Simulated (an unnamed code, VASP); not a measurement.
Two plane-wave programs on Bi

The input INCAR:

```
SYSTEM = Bi
ALGO = Normal
EDIFF = 1E-6
ENCUT = 520
GGA = PE
ISIF = 2
ISMEAR = -1
LASPH = .True.
LCHARG = .False.
LREAL = .False.
LWAVE = .False.
NBANDS = 22
NELM = 60
PREC = Accurate
SIGMA = 0.1
```

KPOINTS

```
k-points
0
Gamma
  12 12 8
  0 0 0
```

The input POSCAR:

```
Bi
1.0
   -3.1248721769      3.1587347452      1.6668602498
    3.1587347452     -3.1248721769      1.6668602498
    3.1025181351      3.1025181351     -1.6048408939
Bi
2
Direct
    0.0001780374      0.9998219626      1.0000000000
    0.7498219626      0.2501780374      0.5000000000
```

Input for the unnamed code:

```yaml
crystal:
  lattice:
    - [-3.1248721769, 3.1587347452, 1.6668602498]
    - [3.1587347452, -3.1248721769, 1.6668602498]
    - [3.1025181351, 3.1025181351, -1.6048408939]
  atoms:
    - { symbol: Bi, position: [0.0001780374, 0.9998219626, 1.0] }
    - { symbol: Bi, position: [0.7498219626, 0.2501780374, 0.5] }
hamiltonian:
  xc: pbe
  pseudopotentials:
    kind: paw
    paw:
      Bi: "pseudopotentials/Bi.paw"
basis:
  ecutwfc: 420
  fft_grid_basis: typed
kpoints:
  mp_grid: { grid: [12, 12, 8], shift: [0, 0, 0] }
magnetization:
  spin_polarized: false
scf:
  occupations: { method: fermi_dirac, width: 0.1 }
  lower_state_search: "off"
output:
  stress: true
  write_density: true
  write_potential: true
  elf: true
  volumetric_format: npy
```

Alike in both runs: task single point; functional PBE; k mesh 12 × 12 × 8; occupations fermi-dirac, width 0.1 eV; no spin polarisation.

|  | VASP | unnamed code |
| --- | --- | --- |
| version | VASP 6.6.1 | unnamed code |
| potentials or method | VASP PAW PBE potentials, release 64 (Bi_d) | plane waves (420 eV) with PAW, scalar-relativistic |
| plane-wave cutoff (eV) | 520 | 420 |
| valence electrons in the cell | 30 | 30 |

```csv
,VASP,unnamed code,unnamed code less VASP
pressure (GPa),2.2,2.3,+0.07
"traceless stress, the component that is largest in VASP (GPa)",0.17,0.17,+0.001
```

Neither program's run includes spin-orbit coupling.

How long it took:

- unnamed code: 49 s of wall time on 1 thread of an Intel Xeon Platinum 8259CL (Skylake/Cascade Lake), started by `dft run input.yaml --threads 1 --pin off --max-ram 3584MiB --backend cpu --events-out ev --progress --plain --runs-dir out`.

Each time is that of a single run on a shared host, so it is rough. A time includes anything else that the run computed. The unnamed code was a development build. These times show the scale of the cost.
